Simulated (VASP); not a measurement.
# Al2Ru (I4/mmm) in VASP: a series of runs

The runs below take Al2Ru through single point, with LDA.

Everything below comes from runs of VASP 6.6.1. Logs are shortened: lines on timing, memory, paths and dates and some standing lists are left out, and cuts for length are marked.

## Step 1: The cell of the first run

It takes space group I4/mmm (No. 139, tetragonal). Conventional cell: a = 2.816 Å, b = 2.816 Å, c = 7.587 Å, α = 90.00°, β = 90.00°, γ = 90.00°. Within 3.1 Å of Al (site symmetry 4mm) lie 5 Ru at 2.33 to 2.59 Å and 9 Al at 2.41 to 2.82 Å. Within 3.1 Å of Ru (site symmetry 4/mmm) lie 10 Al at 2.33 to 2.59 Å and 4 Ru at 2.82 Å.

## Step 2: Single point, LDA, collinear spin, ferromagnetic start (10.02 Å³/atom)

INCAR

```
SYSTEM = Al2Ru
PREC     = Accurate       ! precision mode
ENCUT    = 520            ! plane-wave cutoff, eV
EDIFF    = 1E-6           ! SCF threshold, eV
ISMEAR   = 0              ! smearing method
SIGMA    = 0.15           ! smearing width, eV
LREAL    = .FALSE.        ! projectors in reciprocal space
LASPH    = .TRUE.         ! aspherical terms in the spheres
NELM     = 150            ! most SCF steps
ALGO     = Normal         ! electronic algorithm
ISIF     = 2              ! what is computed and relaxed
LWAVE    = .FALSE.        ! write WAVECAR
LCHARG   = .FALSE.        ! write CHGCAR
ISPIN    = 2              ! spin polarisation
MAGMOM   = 0 0 1.312      ! initial moments
LORBIT   = 11             ! projections on sites
NUPDOWN  = 1.3125         ! fixed moment
LMAXMIX  = 4              ! l up to which the mixer works
NBANDS   = 21             ! bands
```

KPOINTS

```
regular mesh
0
G
  20 20 20
  0 0 0
```

POSCAR

```
Al2Ru
1.0
   -1.4077682916      1.4077682916      3.7934989081
    1.4077682916     -1.4077682916      3.7934989081
    1.4077682916      1.4077682916     -3.7934989081
Al Ru
2 1
Direct
    0.6590860915      0.6590860915      0.0000000000
    0.3409139085      0.3409139085      0.0000000000
    0.0000000000      0.0000000000      0.0000000000
```

Potentials or basis: VASP PAW LDA potentials, release 64 (Al, Ru_pv).

Command:

```
$ cat potpaw_LDA.64/Al/POTCAR potpaw_LDA.64/Ru_pv/POTCAR > POTCAR
$ mpirun -np 1 vasp_std > vasp.out
```

OUTCAR:

```text
SYSTEM = Al2Ru
   PREC = Accurate
   ENCUT = 520
   EDIFF = 1E-6
   ISMEAR = 0
   LREAL = .FALSE.
   LASPH = .TRUE.
   NELM = 150
   ISIF = 2
   ISPIN = 2
   LORBIT = 11
   NUPDOWN = 1.3125

 ion  position               nearest neighbor table
   1  0.659  0.659  0.000-   3 2.33   3 2.33   3 2.33   3 2.33   2 2.41   2 2.42   2 2.42   2 2.42
                             2 2.42   3 2.59
   2  0.341  0.341  0.000-   3 2.33   3 2.33   3 2.33   3 2.33   1 2.41   1 2.42   1 2.42   1 2.42
                             1 2.42   3 2.59
   3  0.000  0.000  0.000-   1 2.33   1 2.33   1 2.33   2 2.33   1 2.33   2 2.33   2 2.33   2 2.33
                             1 2.59   2 2.59

  LATTYP: Found a body centered tetragonal cell.
 ALAT       =     2.8155365832
 C/A-ratio  =     2.6946898369

  Lattice vectors:

 A1 = (  -1.4077682916,   1.4077682916,   3.7934989081)
 A2 = (   1.4077682916,  -1.4077682916,   3.7934989081)
 A3 = (   1.4077682916,   1.4077682916,  -3.7934989081)

Analysis of symmetry for initial positions (statically):
=====================================================================
 Subroutine PRICEL returns:
 Original cell was already a primitive cell.

 Routine SETGRP: Setting up the symmetry group for a
 body centered tetragonal supercell.

 Subroutine GETGRP returns: Found 16 space group operations
 (whereof 16 operations were pure point group operations)
 out of a pool of 16 trial point group operations.

The static configuration has the point symmetry D_4h.

Analysis of symmetry for dynamics (positions and initial velocities):
=====================================================================
 Subroutine PRICEL returns:
 Original cell was already a primitive cell.

 Routine SETGRP: Setting up the symmetry group for a
 body centered tetragonal supercell.

 Subroutine GETGRP returns: Found 16 space group operations
 (whereof 16 operations were pure point group operations)
 out of a pool of 16 trial point group operations.

The dynamic configuration has the point symmetry D_4h.

Analysis of structural, dynamic, and magnetic symmetry:
=====================================================================
 Subroutine PRICEL returns:
 Original cell was already a primitive cell.

 Routine SETGRP: Setting up the symmetry group for a
 body centered tetragonal supercell.

 Subroutine GETGRP returns: Found 16 space group operations
 (whereof 16 operations were pure point group operations)
 out of a pool of 16 trial point group operations.

The overall configuration has the point symmetry D_4h.

 Subroutine INISYM returns: Found 16 space group operations
 (whereof 16 operations are pure point group operations),
 and found     1 'primitive' translations

----------------------------------------------------------------------------------------

                                     Primitive cell

  volume of cell :      30.0720

  direct lattice vectors                    reciprocal lattice vectors
    -1.407768292  1.407768292  3.793498908     0.000000000  0.355172085  0.131804440
     1.407768292 -1.407768292  3.793498908     0.355172085  0.000000000  0.131804440
     1.407768292  1.407768292 -3.793498908     0.355172085  0.355172085  0.000000000

  length of vectors
     4.284186865  4.284186865  4.284186865     0.378839835  0.378839835  0.502289180

  position of ions in fractional coordinates (direct lattice)
     0.659086092  0.659086092  0.000000000
     0.340913908  0.340913908  0.000000000
     0.000000000  0.000000000  0.000000000

  ion indices of the primitive-cell ions
   primitive index   ion index
                 1           1
                 2           2
                 3           3

----------------------------------------------------------------------------------------

 KPOINTS: regular mesh

Automatic generation of k-mesh.
 Grid dimensions read from file:
 generate k-points for:   20   20   20

 Generating k-lattice:

  Cartesian coordinates                     Fractional coordinates (reciprocal lattice)
     0.000000000  0.017758604  0.006590222     0.050000000  0.000000000  0.000000000
     0.017758604  0.000000000  0.006590222     0.000000000  0.050000000  0.000000000
     0.017758604  0.017758604  0.000000000     0.000000000  0.000000000  0.050000000

  Length of vectors
     0.018941992  0.018941992  0.025114459

  Shift w.r.t. Gamma in fractional coordinates (k-lattice)
     0.000000000  0.000000000  0.000000000

 Subroutine IBZKPT returns following result:
 ===========================================

 Found    641 irreducible k-points:

 Following reciprocal coordinates:
            Coordinates               Weight
  0.000000  0.000000  0.000000      1.000000
  0.050000 -0.000000  0.000000      8.000000
  0.100000 -0.000000  0.000000      8.000000
  0.150000 -0.000000  0.000000      8.000000
  0.200000 -0.000000  0.000000      8.000000
  0.250000  0.000000 -0.000000      8.000000
[... 16 lines left out ...]
 -0.400000  0.050000  0.000000     16.000000
 -0.350000  0.050000 -0.000000     16.000000
 [... further k-points ...]
   k-points           NKPTS =    641   k-points in BZ     NKDIM =    641   number of bands    NBANDS=     21
   number of dos      NEDOS =    301   number of ions     NIONS =      3
   total plane-waves  NPLWV =  32768
   dimension x,y,z NGX =    32 NGY =   32 NGZ =   32
   dimension x,y,z NGXF=    64 NGYF=   64 NGZF=   64
   ions per type =               2   1
   NGX,Y,Z   is equivalent  to a cutoff of  12.42, 12.42, 12.42 a.u.
   NGXF,Y,Z  is equivalent  to a cutoff of  24.83, 24.83, 24.83 a.u.
 SYSTEM =  Al2Ru
   PREC   = accura    normal or accurate (medium, high low for compatibility)
   ISTART =      0    job   : 0-new  1-cont  2-samecut
   ICHARG =      2    charge: 1-file 2-atom 10-const
   ISPIN  =      2    spin polarized calculation?
   LNONCOLLINEAR =      F non collinear calculations
   LSORBIT =      F    spin-orbit coupling
   LASPH  =      T    aspherical Exc in radial PAW
   ENCUT  =  520.0 eV  38.22 Ry    6.18 a.u.   7.97  7.97  7.97*2*pi/ulx,y,z
   NELM   =    150;   NELMIN=  2; NELMDL= -5     # of ELM steps
   EDIFF  = 0.1E-05   stopping-criterion for ELM
   LREAL  =      F    real-space projection
   EDIFFG = 0.1E-04   stopping-criterion for IOM
   NSW    =      0    number of steps for IOM
   IBRION =     -1    ionic relax: 0-MD 1-quasi-New 2-CG
   NFREE  =      0    steps in history (QN), initial steepest desc. (CG)
   ISIF   =      2    stress and relaxation
   ISYM   =      2    0-nonsym 1-usesym 2-fastsym
   POTIM  = 0.5000    time-step for ionic-motion
   TEBEG  =    0.0;   TEEND  =   0.0 temperature during run
   PSTRESS=    0.0 pullay stress
   NELECT =      20.0000    total number of electrons
   NUPDOWN=       1.3125    fix difference up-down
   EMIN   =  10.00;   EMAX   =-10.00  energy-range for DOS
   EFERMI =   0.00;   METHOD = LEGACY
   ISMEAR =     0;   SIGMA  =   0.15  broadening in eV -4-tet -1-fermi 0-gaus
   EFERMI_NEDOS =   21; number of points for ismear=-14 and -15
   IALGO  =     38    algorithm
   IMIX   =      4    mixing-type and parameters
     AMIX     =   0.40;   BMIX     =  1.00
     AMIX_MAG =   1.60;   BMIX_MAG =  1.00
  volume/ion in A,a.u.               =      10.02        67.65
  Fermi-wavevector in a.u.,A,eV,Ry     =   1.428995  2.700409 27.783462  2.042027
  Thomas-Fermi vector in A             =   2.548997
   LORBIT       =     11    0 simple, 1 ext, 2 COOP (PROOUT), +10 PAW based schemes
   GGA     = CA    functional components
   LHFCALC =     F    Hartree Fock is set to
   AEXX    =    0.0000 exact exchange contribution
   IVDW    =     0    specifies the selected vdW correction
   LEPSILON=     F    determine dielectric tensor
   LRPA    =     F    only Hartree local field effects (RPA)
 spin polarized calculation
 Gauss-broadening in eV      SIGMA  =   0.15
  energy-cutoff  :      520.00
  volume of cell :       30.07
 maximum number of plane-waves:       858
   NGX = 15   NGY = 15   NGZ = 15

 number of electron      19.9999999 magnetization       1.3125004

 Free energy of the ion-electron system (eV)
  ---------------------------------------------------
  ext. energy  EPLUGINS =         0.00000000
  ---------------------------------------------------
  free energy    TOTEN  =       -17.28596753 eV

  energy without entropy =      -17.27461682  energy(sigma->0) =      -17.28029217

 E-fermi :  13.8275     XC(G=0): -13.6542

 val. band max:       17.1603246186   @ k =   0.2500   0.2000  -0.0000
 cond. band min:      13.8291978817   @ k =  -0.1500  -0.1500   0.0500
 fundamental gap:     -3.3311267369
 Fermi energy:        17.1653856483

 spin component 1

 k-point     1 :       0.0000    0.0000    0.0000
  band No.  band energies     occupation
      1     -27.5260      1.00000
      2     -27.3378      1.00000
      3     -27.3378      1.00000
      4       1.9395      1.00000
      5       7.7305      1.00000
      6       9.4974      1.00000
[... 13 lines left out ...]
     20      30.6839      0.00000
     21      34.0591      0.00000
[... 529 lines left out ...]
 k-point    24 :      -0.3500    0.0500   -0.0000
  band No.  band energies     occupation
      1     -27.6846      1.00000
      2     -27.4887      1.00000
      3     -27.3173      1.00000
      4       4.5373      1.00000
      5       8.3923      1.00000
      6       9.3793      1.00000
[... 13 lines left out ...]
     20      31.0287      0.00000
     21      31.7312      0.00000

 [... further k-points ...]

 spin component 2

 k-point     1 :       0.0000    0.0000    0.0000
  band No.  band energies     occupation
      1     -27.1118      1.00000
      2     -26.8386      1.00000
      3     -26.8386      1.00000
      4       2.3224      1.00000
      5       8.1035      1.00000
      6       9.9812      1.00000
[... 13 lines left out ...]
     20      30.9379      0.00000
     21      34.5187      0.00000
[... 529 lines left out ...]
 k-point    24 :      -0.3500    0.0500   -0.0000
  band No.  band energies     occupation
      1     -27.1883      1.00000
      2     -27.0741      1.00000
      3     -26.8176      1.00000
      4       4.9373      1.00000
      5       8.7515      1.00000
      6       9.8095      1.00000
[... 13 lines left out ...]
     20      31.3780      0.00000
     21      32.0995      0.00000

 [... further k-points ...]
[... 5 lines left out ...]
  --------------------------------------------------------------------------------------
  -------------------------------------------------------------------------------------
  Total       21.0052482     21.0052482     19.8245610      0.0000000      0.0000000      0.0000000
  in kB     1119.1185299   1119.1185299   1056.2138290      0.0000000      0.0000000      0.0000000
  external PRESSURE =    1098.1502963 kB  Pullay stress =       0.0000000 kB

 VOLUME and BASIS-vectors are now :
 -----------------------------------------------------------------------------
  energy-cutoff  :      520.00
  volume of cell :       30.07
      direct lattice vectors                 reciprocal lattice vectors
    -1.407768292  1.407768292  3.793498908     0.000000000  0.355172085  0.131804440
     1.407768292 -1.407768292  3.793498908     0.355172085  0.000000000  0.131804440
     1.407768292  1.407768292 -3.793498908     0.355172085  0.355172085  0.000000000

 POSITION                                       TOTAL-FORCE (eV/Angst)
 -----------------------------------------------------------------------------------
      0.00000      0.00000      5.00048        -0.000000     -0.000000      1.431390
      0.00000      0.00000      2.58651         0.000000      0.000000     -1.431390
      0.00000      0.00000      0.00000         0.000000      0.000000     -0.000000
 -----------------------------------------------------------------------------------
    total drift:                                0.000000     -0.000000     -0.000000

  FREE ENERGIE OF THE ION-ELECTRON SYSTEM (eV)
  ---------------------------------------------------
  free  energy   TOTEN  =       -17.2859675269 eV

  energy  without entropy=      -17.2746168179  energy(sigma->0) =      -17.28029217

 total charge

# of ion       s       p       d       tot
------------------------------------------
    1        0.458   0.599   0.000   1.057
    2        0.458   0.599   0.000   1.057
    3        0.449   6.449   6.679  13.577
--------------------------------------------------
tot          1.365   7.647   6.679  15.691

 magnetization (x)

# of ion       s       p       d       tot
------------------------------------------
    1        0.017   0.071   0.000   0.088
    2        0.017   0.071   0.000   0.088
    3        0.012   0.080   0.628   0.720
--------------------------------------------------
tot          0.047   0.222   0.628   0.897
```

It took 8.3 min on 1 thread of Oxide Virtual Turin-like, shared host; peak memory 0.61 GiB.

Results:

```yaml
Free_energy: -17.2860 eV
Pressure: 109.8 GPa
Largest_force: 1.431 eV/Å
Net_moment: 1.31 μB per cell
Site_moments: Al +0.09; Ru +0.72 μB
Valence_electrons_inside_the_program's_atomic_spheres: Al 1.06; Ru 13.58
```

Forces on the atoms (eV/Å):
```
Al   0.000  0.000  1.431
Al   0.000  0.000 -1.431
Ru   0.000  0.000  0.000
```

Caveat: the stress differs along the axes, from 106 to 112 GPa; the total moment is fixed, so each spin has its own Fermi level and the state may be an excited one; forces of over 1 eV/Å act on the atoms, so gaps and moduli don't describe the material at rest.

## Step 3: Single point, LDA, collinear spin, ferromagnetic start (13.37 Å³/atom)

This run uses another cell than the first one, of 13.37 Å³/atom.

INCAR

```
PREC = Accurate ; ENCUT = 520
EDIFF = 1E-6 ; ISMEAR = 0
SIGMA = 0.15 ; LREAL = False
LASPH = True ; NELM = 150
ALGO = Normal ; ISIF = 2
LWAVE = False ; LCHARG = False
ISPIN = 2 ; MAGMOM = 0 0 0.375
LORBIT = 11 ; NUPDOWN = 0.375
LMAXMIX = 4 ; NBANDS = 21
KPAR = 4
```

KPOINTS

```
Automatic mesh
0
Gamma
  20 20 20
```

POSCAR

```
Al2Ru
1.0
   -1.5494602062      1.5494602062      4.1753146703
    1.5494602062     -1.5494602062      4.1753146703
    1.5494602062      1.5494602062     -4.1753146703
Al Ru
2 1
Direct
    0.6590860915      0.6590860915      0.0000000000
    0.3409139085      0.3409139085      0.0000000000
    0.0000000000      0.0000000000      0.0000000000
```

Potentials or basis: VASP PAW LDA potentials, release 64 (Al, Ru_pv).

Command:

```
$ cat potpaw_LDA.64/Al/POTCAR potpaw_LDA.64/Ru_pv/POTCAR > POTCAR
$ mpirun -np 4 vasp_std > vasp.out
```

It took 8.6 min on 4 MPI ranks of Oxide Virtual Turin-like, shared host; peak memory 0.77 GiB.

The run converged. Its results:

* Free energy: -20.9774 eV
* Pressure: 1.1 GPa
* Largest force: 0.144 eV/Å
* Net moment: 0.38 μB per cell
* Site moments: Al +0.02; Ru +0.19 μB
* Valence electrons inside the program's atomic spheres: Al 0.84; Ru 12.86

Forces on the atoms (eV/Å):
```
Al   0.000  0.000 -0.144
Al   0.000  0.000  0.144
Ru   0.000  0.000  0.000
```

Stress tensor (GPa, compression positive):
```
 1.95  0.00  0.00
 0.00  1.95  0.00
 0.00  0.00 -0.62
```

Caveat: the total moment is fixed, so each spin has its own Fermi level and the state may be an excited one.

## Step 4: Single point, LDA, collinear spin, ferromagnetic start (13.37 Å³/atom)

This run uses another cell than the first one, of 13.37 Å³/atom.

INCAR

```
SYSTEM = Al2Ru
PREC = Accurate
ENCUT = 520
EDIFF = 1E-6
ISMEAR = 0
SIGMA = 0.15
LREAL = .FALSE.
LASPH = .TRUE.
NELM = 150
ALGO = Normal
ISIF = 2
LWAVE = .FALSE.
LCHARG = .TRUE.
ISPIN = 2
MAGMOM = 0 0 0.938
LORBIT = 11
NUPDOWN = 0.9375
LMAXMIX = 4
LVHAR = .TRUE.
NBANDS = 21
KPAR = 4
```

KPOINTS

```
Automatic mesh
0
G
  20 20 20
  0 0 0
```

POSCAR is that of step 3.

Command:

```
$ cat potpaw_LDA.64/Al/POTCAR potpaw_LDA.64/Ru_pv/POTCAR > POTCAR
$ mpirun -np 4 vasp_std > vasp.out
```

Run time: 9.1 min. Hardware: 4 MPI ranks of Oxide Virtual Turin-like, shared host; peak memory 0.77 GiB.

The run converged. Its results:

```yaml
Free_energy: -20.5718 eV
Pressure: 3.4 GPa
Largest_force: 0.217 eV/Å
Net_moment: 0.94 μB per cell
Site_moments: Al +0.04; Ru +0.57 μB
Valence_electrons_inside_the_program's_atomic_spheres: Al 0.84; Ru 12.87
```

Forces on the atoms (eV/Å):
```
Al   0.000  0.000 -0.217
Al   0.000  0.000  0.217
Ru   0.000  0.000  0.000
```

Stress tensor (GPa, compression positive):
```
 5.17  0.00  0.00
 0.00  5.17  0.00
 0.00  0.00 -0.03
```

Caveat: the stress differs along the axes, from -0 to 5 GPa; the total moment is fixed, so each spin has its own Fermi level and the state may be an excited one.

[end of part 1 of 2]
